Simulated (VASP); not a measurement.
Write the native input for VASP 6.6.1 that does the following.

```
Task                   : relaxation of cell and atoms
Functional             : LDA
Potentials or basis    : VASP PAW LDA potentials, release 64 (Sr_sv, Cl)
Cutoff                 : 500 eV
k mesh                 : 6 × 6 × 1
Occupations            : fermi-dirac, width 0.02 eV
Spin                   : no spin polarisation
Dipole correction      : yes
Further INCAR settings : ALGO = Normal; EDIFF = 1e-07; NELMDL = -8; IBRION = 2; EDIFFG = -0.005; NSW = 80; ISIF = 3
```

The structure of SrCl2 lies in POSCAR:

```
SrCl2
1.0
    4.4503496037      0.0000000000      0.0000000000
   -2.2251748019      3.8541158126      0.0000000000
    0.0000000000      0.0000000000     30.6433977160
Sr Cl
1 2
Direct
    0.0000000000      0.0000000000      0.2937011125
    0.3333333333      0.6666666667      0.3393436114
    0.6666666667      0.3333333333      0.2480586136
```

One way to write it, as run:

INCAR

```
  PREC = Accurate
  ENCUT = 500
  EDIFF = 1E-7
  ISMEAR = -1
  SIGMA = 0.02
  LREAL = False
  LASPH = True
  NELM = 120
  ALGO = Normal
  ISIF = 3
  LWAVE = False
  LCHARG = False
  LDIPOL = True
  IDIPOL = 3
  DIPOL = 0.5 0.5 0.294
  IBRION = 2
  NSW = 80
  EDIFFG = -0.005
  GGA_COMPAT = False
  NELMIN = 4
  NELMDL = -8
  LATTICE_CONSTRAINTS = .TRUE. .TRUE. .FALSE.
```

KPOINTS

```
regular mesh
0
Gamma
  6 6 1
```

Potentials or basis: VASP PAW LDA potentials, release 64 (Sr_sv, Cl).

Command:

```bash
$ cat potpaw_LDA.64/Sr_sv/POTCAR potpaw_LDA.64/Cl/POTCAR > POTCAR
$ mpirun -np 1 vasp_std > vasp.out
```

Results of the run:

The relaxed cell is a = 4.312 Å, b = 4.312 Å, c = 30.643 Å, α = 90.00°, β = 90.00°, γ = 120.00°. The space group after relaxing (to 0.1 Å) is P-3m1 (No. 164), the energy gained by relaxing is 21.7 meV/atom and the ionic steps are 11. The largest force after relaxing is 0.004 eV/Å and the band gap on the k mesh is 5.76 eV (least direct gap 5.88 eV).

Caveat: the relaxation moved the vacuum too, so the length across it says nothing of the material.

Run time: 5.2 min on 1 thread of AMD EPYC 9R45 96-Core Processor (Zen 5), with other jobs on the host, peak memory 0.4 GiB.
